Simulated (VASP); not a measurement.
# LaAgS2: single point with r2SCAN

The system is LaAgS2.

```
CELL_PARAMETERS angstrom
2.13004 1.22978 5.92924
-2.13004 1.22978 5.92924
0.00000 -2.45955 5.92924
ATOMIC_POSITIONS crystal
Ag 0.98460 0.00009 0.00262
La 0.51969 0.49775 0.49344
S 0.23484 0.27365 0.24738
S 0.73165 0.73578 0.77224
```

- Program: VASP 6.6.1
- Task: single point
- Functional: r2SCAN
- Potentials or basis: VASP PAW PBE potentials, release 64 (Ag, La, S)
- Cutoff: 520 eV
- k mesh: 4 × 4 × 4
- Occupations: fermi-dirac, width 0.039 eV
- Spin: no spin polarisation

```json
{
 "Pressure": "0.1 GPa",
 "Largest force": "0.801 eV/Å",
 "Band gap on the k mesh": "2.52 eV (least direct gap 2.56 eV)"
}
```

Forces on the atoms (eV/Å):
```
Ag   0.003  0.018  0.142
La  -0.432 -0.359 -0.572
S    0.450 -0.012  0.178
S   -0.021  0.353  0.252
```

Stress tensor (GPa, compression positive):
```
-0.38  0.79  1.06
 0.79  0.66 -0.79
 1.06 -0.79  0.05
```

Levels at points of the mesh, in eV from the valence-band top:
| k point | band 14 | band 15 | band 16 | band 17 | band 18 | band 19 | band 20 | band 21 |
| --- | --- | --- | --- | --- | --- | --- | --- | --- |
| (0.00, 0.00, 0.00) | -1.34 | -1.14 | -1.04 | -0.61 | 2.85 | 3.31 | 3.37 | 3.48 |
| (0.50, 0.00, 0.00) | -2.58 | -2.23 | -0.31 | -0.15 | 2.82 | 3.27 | 3.53 | 3.59 |
| (0.00, 0.50, 0.00) | -2.65 | -2.27 | -0.27 | -0.19 | 2.99 | 3.38 | 3.51 | 3.56 |
| (0.00, 0.00, 0.50) | -2.54 | -2.20 | -0.34 | -0.13 | 2.82 | 3.27 | 3.53 | 3.59 |
| (0.50, 0.50, 0.00) | -1.90 | -1.24 | -0.81 | -0.54 | 2.54 | 3.32 | 3.48 | 3.54 |
| (0.50, 0.00, 0.50) | -1.84 | -1.33 | -1.00 | -0.49 | 2.64 | 3.37 | 3.46 | 3.56 |
| (0.00, 0.50, 0.50) | -1.86 | -1.21 | -0.94 | -0.53 | 2.52 | 3.27 | 3.48 | 3.54 |
| (0.50, 0.50, 0.50) | -2.25 | -2.12 | -0.21 | -0.08 | 3.03 | 3.13 | 3.26 | 3.40 |

Wall time 6.6 min on 1 thread of Intel(R) Xeon(R) 6975P-C (Granite Rapids), with other jobs on the host, peak memory 0.42 GiB.

Caveat: the k points lie up to 0.43 Å⁻¹ apart; the PAW data sets were made with another functional, which shifts forces and pressure a little; spin-orbit coupling is left out, which moves the levels of the heavy elements. A k mesh can miss the band edges.
